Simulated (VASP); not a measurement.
# LuF (Fm-3m) in VASP: relaxation of cell and atoms with PBE

Aim: the relaxation of cell and atoms of LuF with PBE.

Program: VASP 6.6.1. These are calculated values, not measurements. Logs are shortened: lines on timing, memory, paths and dates and some standing lists are left out, and cuts for length are marked.

### 1 The cell of the first run

The structure is cubic, space group Fm-3m (No. 225). Conventional cell: a = 5.116 Å, b = 5.116 Å, c = 5.116 Å, α = 90.00°, β = 90.00°, γ = 90.00°. Lu (site symmetry m-3m) has 6 F at 2.56 Å within 3.4 Å. F (site symmetry m-3m) has 6 Lu at 2.56 Å within 3.4 Å.

The cell was generated, and may not be a known phase.

### 2 Relaxation of cell and atoms, PBE

The input, INCAR:

```
PREC = Accurate
ENCUT = 600
EDIFF = 1E-7
ISMEAR = 0
SIGMA = 0.2
LREAL = False
LASPH = True
NELM = 120
ALGO = Normal
ISIF = 3
LWAVE = False
LCHARG = False
GGA = PE
IBRION = 2
NSW = 36
EDIFFG = -0.08
GGA_COMPAT = False
NELMIN = 4
```

The input, KPOINTS:

```
regular mesh
0
Gamma
  7 7 7
```

The input, POSCAR:

```
LuF
1.0
    0.0000000000      2.5577795100      2.5577795100
    2.5577795100      0.0000000000      2.5577795100
    2.5577795100      2.5577795100      0.0000000000
Lu F
1 1
Direct
    0.0000000000      0.0000000000      0.0000000000
    0.5000000000      0.5000000000      0.5000000000
```

Potentials or basis: VASP PAW PBE potentials, release 64 (Lu, F).

On the command line:

```bash
> cat potpaw_PBE.64/Lu/POTCAR potpaw_PBE.64/F/POTCAR > POTCAR
> mpirun -np 1 vasp_std > vasp.out
```

OUTCAR:

```text
PREC = Accurate
   ENCUT = 600
   EDIFF = 1E-7
   ISMEAR = 0
   LREAL = False
   LASPH = True
   NELM = 120
   ISIF = 3
   GGA = PE
   IBRION = 2
   NSW = 36
   EDIFFG = -0.08
   NELMIN = 4

 ion  position               nearest neighbor table
   1  0.000  0.000  0.000-   2 2.56   2 2.56   2 2.56   2 2.56   2 2.56   2 2.56
   2  0.500  0.500  0.500-   1 2.56   1 2.56   1 2.56   1 2.56   1 2.56   1 2.56

  LATTYP: Found a face centered cubic cell.
 ALAT       =     5.1155590200

  Lattice vectors:

 A1 = (   0.0000000000,   2.5577795100,   2.5577795100)
 A2 = (   2.5577795100,   0.0000000000,   2.5577795100)
 A3 = (   2.5577795100,   2.5577795100,   0.0000000000)

Analysis of symmetry for initial positions (statically):
=====================================================================
 Subroutine PRICEL returns:
 Original cell was already a primitive cell.

 Routine SETGRP: Setting up the symmetry group for a
 face centered cubic supercell.

 Subroutine GETGRP returns: Found 48 space group operations
 (whereof 48 operations were pure point group operations)
 out of a pool of 48 trial point group operations.

The static configuration has the point symmetry O_h .

Analysis of symmetry for dynamics (positions and initial velocities):
=====================================================================
 Subroutine PRICEL returns:
 Original cell was already a primitive cell.

 Routine SETGRP: Setting up the symmetry group for a
 face centered cubic supercell.

 Subroutine GETGRP returns: Found 48 space group operations
 (whereof 48 operations were pure point group operations)
 out of a pool of 48 trial point group operations.

The dynamic configuration has the point symmetry O_h .

 Subroutine INISYM returns: Found 48 space group operations
 (whereof 48 operations are pure point group operations),
 and found     1 'primitive' translations

----------------------------------------------------------------------------------------

                                     Primitive cell

[... 141 lines left out ...]
  --------------------------------------------------------------------------------------
  -------------------------------------------------------------------------------------
  Total        0.3200909      0.3200909      0.3200909      0.0000000      0.0000000      0.0000000
  in kB       15.3237323     15.3237323     15.3237323      0.0000000      0.0000000      0.0000000
  external PRESSURE =      15.3237323 kB  Pullay stress =       0.0000000 kB

 VOLUME and BASIS-vectors are now :
 -----------------------------------------------------------------------------
  energy-cutoff  :      600.00
  volume of cell :       33.47
      direct lattice vectors                 reciprocal lattice vectors
     0.000000000  2.557779510  2.557779510    -0.195482057  0.195482057  0.195482057
     2.557779510  0.000000000  2.557779510     0.195482057 -0.195482057  0.195482057
     2.557779510  2.557779510  0.000000000     0.195482057  0.195482057 -0.195482057

 POSITION                                       TOTAL-FORCE (eV/Angst)
 -----------------------------------------------------------------------------------
      0.00000      0.00000      0.00000        -0.000000     -0.000000     -0.000000
      2.55778      2.55778      2.55778         0.000000      0.000000      0.000000
 -----------------------------------------------------------------------------------
    total drift:                                0.000000      0.000000      0.000000

  FREE ENERGIE OF THE ION-ELECTRON SYSTEM (eV)
  ---------------------------------------------------
  free  energy   TOTEN  =        -9.8360922246 eV

  energy  without entropy=       -9.7865819805  energy(sigma->0) =       -9.81133710

--------------------------------------- Ionic step        2  -------------------------------------------

 number of electron      32.0000004 magnetization

 Free energy of the ion-electron system (eV)
  ---------------------------------------------------
  ext. energy  EPLUGINS =         0.00000000
  ---------------------------------------------------
  free energy    TOTEN  =        -9.84034363 eV

  energy without entropy =       -9.78823724  energy(sigma->0) =       -9.81429043

 E-fermi :   4.2112     XC(G=0): -11.1237

 val. band max:        4.1679851036   @ k =   0.2857   0.1429   0.0000
 cond. band min:       4.2327167443   @ k =   0.4286   0.2857   0.0000
 fundamental gap:      0.0647316406
 Fermi energy:         4.2111926222

 k-point     1 :       0.0000    0.0000    0.0000
  band No.  band energies     occupation
      1     -53.1336      2.00000
      2     -23.6714      2.00000
      3     -23.6714      2.00000
      4     -23.6714      2.00000
      5     -21.9461      2.00000
      6      -3.3614      2.00000
[... 449 lines left out ...]
     19       8.5297      0.00000
     20       8.8231      0.00000

------------------------ aborting loop because EDIFF is reached ----------------------------------------

  FORCE on cell =-STRESS in cart. coord.  units (eV):
  Direction    XX          YY          ZZ          XY          YZ          ZX
  --------------------------------------------------------------------------------------
  -------------------------------------------------------------------------------------
  Total        0.0325360      0.0325360      0.0325360      0.0000000      0.0000000      0.0000000
  in kB        1.5220696      1.5220696      1.5220696      0.0000000      0.0000000      0.0000000
  external PRESSURE =       1.5220696 kB  Pullay stress =       0.0000000 kB

 VOLUME and BASIS-vectors are now :
 -----------------------------------------------------------------------------
  energy-cutoff  :      600.00
  volume of cell :       34.25
      direct lattice vectors                 reciprocal lattice vectors
     0.000000000  2.577528168  2.577528168    -0.193984301  0.193984301  0.193984301
     2.577528168  0.000000000  2.577528168     0.193984301 -0.193984301  0.193984301
     2.577528168  2.577528168  0.000000000     0.193984301  0.193984301 -0.193984301

 POSITION                                       TOTAL-FORCE (eV/Angst)
 -----------------------------------------------------------------------------------
      5.15506      2.57753      2.57753         0.000000      0.000000     -0.000000
      2.57753      2.57753      2.57753        -0.000000     -0.000000      0.000000
 -----------------------------------------------------------------------------------
    total drift:                                0.000000      0.000000      0.000000

  FREE ENERGIE OF THE ION-ELECTRON SYSTEM (eV)
  ---------------------------------------------------
  free  energy   TOTEN  =        -9.8403436265 eV

  energy  without entropy=       -9.7882372399  energy(sigma->0) =       -9.81429043

 reached required accuracy - stopping structural energy minimisation
```

OSZICAR:

```text
N       E                     dE             d eps       ncg     rms          rms(c)
DAV:   1     0.195807439387E+03    0.19581E+03   -0.15556E+04  1016   0.615E+03
DAV:   2     0.926070010141E+01   -0.18655E+03   -0.17695E+03   912   0.540E+02
DAV:   3    -0.952542026870E+01   -0.18786E+02   -0.18100E+02   892   0.124E+02
[... 17 lines left out ...]
DAV:   5    -0.982878532365E+01   -0.19444E-01   -0.16839E-02  1488   0.124E+00    0.479E-01
DAV:   6    -0.983966486252E+01   -0.10880E-01   -0.13247E-02  1436   0.970E-01    0.921E-02
DAV:   7    -0.984024675292E+01   -0.58189E-03   -0.12881E-03  1364   0.242E-01    0.447E-02
DAV:   8    -0.984034041238E+01   -0.93659E-04   -0.29943E-04  1360   0.162E-01    0.892E-03
DAV:   9    -0.984034369100E+01   -0.32786E-05   -0.14836E-05  1020   0.426E-02    0.132E-03
DAV:  10    -0.984034362652E+01    0.64472E-07   -0.73681E-07  1064   0.702E-03
   2 F= -.98403436E+01 E0= -.98142904E+01  d E =-.425140E-02
```

Wall time 1.9 min (1 thread of Intel Xeon 8481C, shared host); peak memory 0.19 GiB.

Results:

```yaml
Free_energy: -9.8403 eV
Relaxed_volume: 17.12 Å³/atom
Relaxed_cell: a = 3.645 Å, b = 3.645 Å, c = 3.645 Å, α = 60.00°, β = 60.00°, γ = 60.00°
Space_group_after_relaxing_to_0.1_Å: Fm-3m (No. 225)
Energy_gained_by_relaxing: 2.1 meV/atom
Ionic_steps: 2
Pressure_after_relaxing: 0.2 GPa
Band_gap_on_the_k_mesh: zero (bands 16 and 17 overlap by 0.91 eV)
```

Step by step:
```csv
step,energy change (eV),largest force (eV/Å),pressure (GPa),volume (Å³)
1,0.0000,0.0000,1.53,33.47
2,-0.0043,0.0000,0.15,34.25
```

Final structure:
```
Lu F
1.0
     0.00000    2.57753    2.57753
     2.57753    0.00000    2.57753
     2.57753    2.57753    0.00000
Lu F
1 1
Direct
  0.00000 0.00000 0.00000
  0.50000 0.50000 0.50000
```

Caveat: spin-orbit coupling is left out, which moves the levels of the heavy elements.

The gap in the log of VASP goes by the Fermi energy; the results here count the filled bands.